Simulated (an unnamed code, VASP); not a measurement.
TiO2: VASP beside the unnamed code

File POSCAR:

```
TiO2
1.0
    4.6428220289      0.0000000000      0.0000000000
    0.0000000000      4.6428220289      0.0000000000
    0.0000000000      0.0000000000      2.9356721096
Ti O
2 4
Direct
    0.0000000000      0.0000000000      0.0000000000
    0.5000000000      0.5000000000      0.5000000000
    0.3051633568      0.3051633568      0.0000000000
    0.1948366432      0.8051633568      0.5000000000
    0.8051633568      0.1948366432      0.5000000000
    0.6948366432      0.6948366432      0.0000000000
```

INCAR.step1

```
SYSTEM = TiO2
PREC     = Accurate       ! precision mode
ENCUT    = 520            ! plane-wave cutoff, eV
EDIFF    = 1E-5           ! SCF threshold, eV
ISMEAR   = 0              ! smearing method
SIGMA    = 0.01           ! smearing width, eV
LREAL    = .False.        ! projectors in reciprocal space
LASPH    = .True.         ! aspherical terms in the spheres
NELM     = 100            ! most SCF steps
ALGO     = Normal         ! electronic algorithm
ISIF     = 2              ! what is computed and relaxed
LWAVE    = .True.         ! write WAVECAR
LCHARG   = .False.        ! write CHGCAR
GGA      = PE             ! functional
NBANDS   = 33             ! bands
KPAR     = 4
```

Contents of INCAR.step2:

```
SYSTEM = TiO2
PREC     = Accurate       ! precision mode
ENCUT    = 520            ! plane-wave cutoff, eV
EDIFF    = 1E-6           ! SCF threshold, eV
ISMEAR   = 0              ! smearing method
SIGMA    = 0.01           ! smearing width, eV
LREAL    = .False.        ! projectors in reciprocal space
LASPH    = .True.         ! aspherical terms in the spheres
NELM     = 100            ! most SCF steps
ALGO     = Normal         ! electronic algorithm
ISIF     = 2              ! what is computed and relaxed
LWAVE    = .False.        ! write WAVECAR
LCHARG   = .False.        ! write CHGCAR
GGA      = PE             ! functional
LHFCALC  = .True.         ! exact exchange
HFSCREEN = 0.2079         ! screening, 1/A
PRECFOCK = Fast         
ISTART   = 1            
NBANDS   = 33             ! bands
KPAR     = 4
```

File KPOINTS:

```
Automatic mesh
0
Gamma
  4 4 6
  0 0 0
```

Input for the unnamed code:

```yaml
crystal:
  lattice:
    - [4.6428220289, 0.0, 0.0]
    - [0.0, 4.6428220289, 0.0]
    - [0.0, 0.0, 2.9356721096]
  atoms:
    - { symbol: Ti, position: [0.0, 0.0, 0.0] }
    - { symbol: Ti, position: [0.5, 0.5, 0.5] }
    - { symbol: O, position: [0.3051633568, 0.3051633568, 0.0] }
    - { symbol: O, position: [0.1948366432, 0.8051633568, 0.5] }
    - { symbol: O, position: [0.8051633568, 0.1948366432, 0.5] }
    - { symbol: O, position: [0.6948366432, 0.6948366432, 0.0] }
kpoints:
  mp_grid: { grid: [4, 4, 6] }
  band_path:
    path:
      - [0.0, 0.0, 0.0]
      - [0.0, 0.5, 0.0]
      - [0.5, 0.5, 0.0]
      - [0.0, 0.0, 0.5]
      - [0.0, 0.5, 0.5]
      - [0.5, 0.5, 0.5]
    npoints: 1
hamiltonian:
  xc: hse06
scf:
  occupations: { method: fixed }
  n_extra_bands: 5
output:
  forces: true
  stress: true
  eigenvalues: true
```

Change from the starting cell: epitaxial_xy strain +1.0%.

Alike in both runs: task single point; functional HSE06; k mesh 4 × 4 × 6; no spin polarisation.

|  | VASP | unnamed code |
| --- | --- | --- |
| version | VASP 6.6.1 | unnamed code |
| potentials or method | VASP PAW PBE potentials, release 64 (Ti_sv, O) | plane waves, PAW |
| plane-wave cutoff (eV) | 520 | 420 |
| occupations | gaussian, width 0.01 eV | fixed |
| valence electrons in the cell | 48 | 48 |

VASP gave:

```
gap on the k mesh at the Fermi level (eV)                     : 3.35
pressure (GPa)                                                : -4.6
traceless stress, the component that is largest in VASP (GPa) : 2.26
rms of the force components (eV/Å)                            : 0.060
```

Question: Estimate the unnamed code's values.

Answer: gap on the k mesh at the Fermi level (eV): 3.38; pressure (GPa): -5.3; traceless stress, the component that is largest in VASP (GPa): 2.04; rms of the force components (eV/Å): 0.078.

Atom by atom the forces differ by 0.018 eV/Å (rms over components). The unnamed code's warnings: stress exchange threshold loose, stress scf threshold loose.

How long it took:

|  | VASP | unnamed code |
| --- | --- | --- |
| wall time | not given | 37 s |
| run on | 4 cores (one MPI rank each) | 2 threads |
| processor | AMD EPYC 9R45 (Zen 5) | AMD EPYC 7R13 (Zen 3) |
| GPUs | none | 1 NVIDIA H100 GPU |
| launch command | `mpirun -np 4 vasp_std > vasp.out` | not recorded |

Each run was timed once on a host shared with other jobs, which can slow it. A time includes anything else that the run computed. The unnamed code was a development build. These times show the scale of the cost.
